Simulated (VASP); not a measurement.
# NbPbI (P6_3/mmc) in VASP: single point with PBE

Aim: the single point of NbPbI with PBE.

Everything below comes from runs of VASP 6.6.1. Logs are shortened: lines on timing, memory, paths and dates and some standing lists are left out, and cuts for length are marked.

## Step 1: The cell of the first run

Symmetry: P6_3/mmc, No. 194, hexagonal system. Conventional cell: a = 5.557 Å, b = 5.557 Å, c = 6.138 Å, α = 90.00°, β = 90.00°, γ = 120.00°. Within 4.0 Å of Nb (site symmetry -3m) lie 2 Nb at 3.07 Å and 6 Pb at 3.56 Å and 6 I at 3.56 Å. Pb (site symmetry -6m2) has 5 I at 3.07 to 3.21 Å and 6 Nb at 3.56 Å within 4.0 Å. Within 4.0 Å of I (site symmetry -6m2) lie 5 Pb at 3.07 to 3.21 Å and 6 Nb at 3.56 Å.

## Step 2: Single point, PBE

Contents of INCAR:

```
ALGO = Normal ; EDIFF = 1E-6
ENCUT = 520 ; GGA = PE
ISIF = 2 ; ISMEAR = 0
LASPH = True ; LCHARG = False
LREAL = False ; LWAVE = False
NBANDS = 43 ; NELM = 100
PREC = Accurate ; SIGMA = 0.1
```

Contents of KPOINTS:

```
k-points
0
Gamma
  12 12 6
```

Contents of POSCAR:

```
NbPbI
1.0
    5.5566805687      0.0000000000      0.0000000000
   -2.7783402843      4.8122265332      0.0000000000
    0.0000000000      0.0000000000      6.1380600652
Nb Pb I
2 2 2
Direct
    0.0000000000      0.0000000000      0.0000000000
    0.0000000000      0.0000000000      0.5000000000
    0.3333333333      0.6666666667      0.7500000000
    0.6666666667      0.3333333333      0.2500000000
    0.3333333333      0.6666666667      0.2500000000
    0.6666666667      0.3333333333      0.7500000000
```

Potentials or basis: VASP PAW PBE potentials, release 64 (Nb_sv, Pb_d, I).

The run is started by

```console
$ cat potpaw_PBE.64/Nb_sv/POTCAR potpaw_PBE.64/Pb_d/POTCAR potpaw_PBE.64/I/POTCAR > POTCAR
$ mpirun -np 1 vasp_std > vasp.out
```

OUTCAR:

```text
EDIFF = 1E-6
   ENCUT = 520
   GGA = PE
   ISIF = 2
   ISMEAR = 0
   LASPH = True
   LREAL = False
   NELM = 100
   PREC = Accurate

 ion  position               nearest neighbor table
   1  0.000  0.000  0.000-   3 3.56   4 3.56   3 3.56   4 3.56   4 3.56   3 3.56
   2  0.000  0.000  0.500-   3 3.56   4 3.56   3 3.56   4 3.56   4 3.56   3 3.56
   3  0.333  0.667  0.750-   5 3.07   5 3.07   6 3.21   6 3.21   6 3.21   1 3.56   2 3.56   2 3.56
                             1 3.56   2 3.56   1 3.56
   4  0.667  0.333  0.250-   6 3.07   6 3.07   5 3.21   5 3.21   5 3.21   1 3.56   2 3.56   1 3.56
                             2 3.56   1 3.56   2 3.56
   5  0.333  0.667  0.250-   3 3.07   3 3.07   4 3.21   4 3.21   4 3.21
   6  0.667  0.333  0.750-   4 3.07   4 3.07   3 3.21   3 3.21   3 3.21

  LATTYP: Found a hexagonal cell.
 ALAT       =     5.5566805687
 C/A-ratio  =     1.1046271221

  Lattice vectors:

 A1 = (   5.5566805687,   0.0000000000,   0.0000000000)
 A2 = (  -2.7783402843,   4.8122265332,   0.0000000000)
 A3 = (   0.0000000000,   0.0000000000,   6.1380600652)

Analysis of symmetry for initial positions (statically):
=====================================================================
 Subroutine PRICEL returns:
 Original cell was already a primitive cell.

 Routine SETGRP: Setting up the symmetry group for a
 hexagonal supercell.

 Subroutine GETGRP returns: Found 24 space group operations
 (whereof 12 operations were pure point group operations)
 out of a pool of 24 trial point group operations.

The static configuration has the point symmetry D_3d.
 The point group associated with its full space group is D_6h.

Analysis of symmetry for dynamics (positions and initial velocities):
=====================================================================
 Subroutine PRICEL returns:
 Original cell was already a primitive cell.

 Routine SETGRP: Setting up the symmetry group for a
 hexagonal supercell.

 Subroutine GETGRP returns: Found 24 space group operations
 (whereof 12 operations were pure point group operations)
 out of a pool of 24 trial point group operations.

The dynamic configuration has the point symmetry D_3d.
 The point group associated with its full space group is D_6h.

 Subroutine INISYM returns: Found 24 space group operations
 (whereof 12 operations are pure point group operations),
 and found     1 'primitive' translations

[... 102 lines left out ...]
   EDIFF  = 0.1E-05   stopping-criterion for ELM
   LREAL  =      F    real-space projection
   EDIFFG = 0.1E-04   stopping-criterion for IOM
   NSW    =      0    number of steps for IOM
   IBRION =     -1    ionic relax: 0-MD 1-quasi-New 2-CG
   NFREE  =      0    steps in history (QN), initial steepest desc. (CG)
   ISIF   =      2    stress and relaxation
   ISYM   =      2    0-nonsym 1-usesym 2-fastsym
   POTIM  = 0.5000    time-step for ionic-motion
   TEBEG  =    0.0;   TEEND  =   0.0 temperature during run
   PSTRESS=    0.0 pullay stress
   NELECT =      68.0000    total number of electrons
   NUPDOWN=      -1.0000    fix difference up-down
   EMIN   =  10.00;   EMAX   =-10.00  energy-range for DOS
   EFERMI =   0.00;   METHOD = LEGACY
   ISMEAR =     0;   SIGMA  =   0.10  broadening in eV -4-tet -1-fermi 0-gaus
   EFERMI_NEDOS =   21; number of points for ismear=-14 and -15
   IALGO  =     38    algorithm
   IMIX   =      4    mixing-type and parameters
     AMIX     =   0.40;   BMIX     =  1.00
     AMIX_MAG =   1.60;   BMIX_MAG =  1.00
  volume/ion in A,a.u.               =      27.36       184.60
  Fermi-wavevector in a.u.,A,eV,Ry     =   1.220432  2.306282 20.265256  1.489454
  Thomas-Fermi vector in A             =   2.355650
   LORBIT       =      0    0 simple, 1 ext, 2 COOP (PROOUT), +10 PAW based schemes
   GGA     = PE    functional components
   LHFCALC =     F    Hartree Fock is set to
   AEXX    =    0.0000 exact exchange contribution
   IVDW    =     0    specifies the selected vdW correction
   LEPSILON=     F    determine dielectric tensor
   LRPA    =     F    only Hartree local field effects (RPA)
 non-spin polarized calculation
 Gauss-broadening in eV      SIGMA  =   0.10
  energy-cutoff  :      520.00
  volume of cell :      164.13
 maximum number of plane-waves:      4448
 NGX is ok and might be reduce to    42

 number of electron      68.0000011 magnetization

 Free energy of the ion-electron system (eV)
  ---------------------------------------------------
  ext. energy  EPLUGINS =         0.00000000
  ---------------------------------------------------
  free energy    TOTEN  =       -24.07362839 eV

  energy without entropy =      -24.02642081  energy(sigma->0) =      -24.05002460

 E-fermi :   8.5702     XC(G=0): -10.4422

 val. band max:        8.5701680842   @ k =   0.5000   0.0000   0.3333
 cond. band min:       8.5728318347   @ k =   0.3333   0.0833   0.0000
 fundamental gap:      0.0026637505
 Fermi energy:         8.5701702072

 k-point     1 :       0.0000    0.0000    0.0000
  band No.  band energies     occupation
      1     -47.0615      2.00000
      2     -47.0181      2.00000
      3     -23.1673      2.00000
      4     -23.1673      2.00000
      5     -23.1600      2.00000
      6     -23.1176      2.00000
[... 1093 lines left out ...]
     42      11.0037      0.00000
     43      11.5668      0.00000

 [... further k-points ...]

------------------------ aborting loop because EDIFF is reached ----------------------------------------

  FORCE on cell =-STRESS in cart. coord.  units (eV):
  Direction    XX          YY          ZZ          XY          YZ          ZX
  --------------------------------------------------------------------------------------
  -------------------------------------------------------------------------------------
  Total       -0.0725731     -0.0725731     -0.0847787     -0.0000000      0.0000000      0.0000000
  in kB       -0.7084246     -0.7084246     -0.8275701     -0.0000000      0.0000000      0.0000000
  external PRESSURE =      -0.7481397 kB  Pullay stress =       0.0000000 kB

 VOLUME and BASIS-vectors are now :
 -----------------------------------------------------------------------------
  energy-cutoff  :      520.00
  volume of cell :      164.13
      direct lattice vectors                 reciprocal lattice vectors
     5.556680569  0.000000000  0.000000000     0.179963557  0.103902008  0.000000000
    -2.778340284  4.812226533  0.000000000     0.000000000  0.207804016  0.000000000
     0.000000000  0.000000000  6.138060065     0.000000000  0.000000000  0.162917923

 POSITION                                       TOTAL-FORCE (eV/Angst)
 -----------------------------------------------------------------------------------
      0.00000      0.00000      0.00000        -0.000000      0.000000     -0.000000
      0.00000      0.00000      3.06903        -0.000000      0.000000     -0.000000
     -0.00000      3.20815      4.60355         0.000000      0.000000      0.000000
      2.77834      1.60408      1.53452        -0.000000     -0.000000      0.000000
     -0.00000      3.20815      1.53452        -0.000000      0.000000     -0.000000
      2.77834      1.60408      4.60355         0.000000      0.000000     -0.000000
 -----------------------------------------------------------------------------------
    total drift:                               -0.000000      0.000000     -0.000000

  FREE ENERGIE OF THE ION-ELECTRON SYSTEM (eV)
  ---------------------------------------------------
  free  energy   TOTEN  =       -24.0736283914 eV

  energy  without entropy=      -24.0264208050  energy(sigma->0) =      -24.05002460
```

stdout:

```text
POSCAR found type information on POSCAR NbPbI
 POSCAR found :  3 types and       6 ions
 scaLAPACK will be used
 LDA part: xc-table for (Slater+PW92), standard interpolation
 POSCAR, INCAR and KPOINTS ok, starting setup
 FFT: planning ... GRIDC
 FFT: planning ... GRID_SOFT
 FFT: planning ... GRID
 WAVECAR not read
 entering main loop
```

Run time: 10 min. Hardware: 1 thread of Intel Xeon Platinum 8259CL at 2.50GHz (Skylake/Cascade Lake), shared host; peak memory 0.61 GiB.

What came out:

- Free energy: -24.0736 eV
- Pressure: -0.1 GPa
- Band gap on the k mesh: zero (bands 34 and 35 overlap by 0.55 eV)

Caveat: spin-orbit coupling is left out, which moves the levels of the heavy elements.
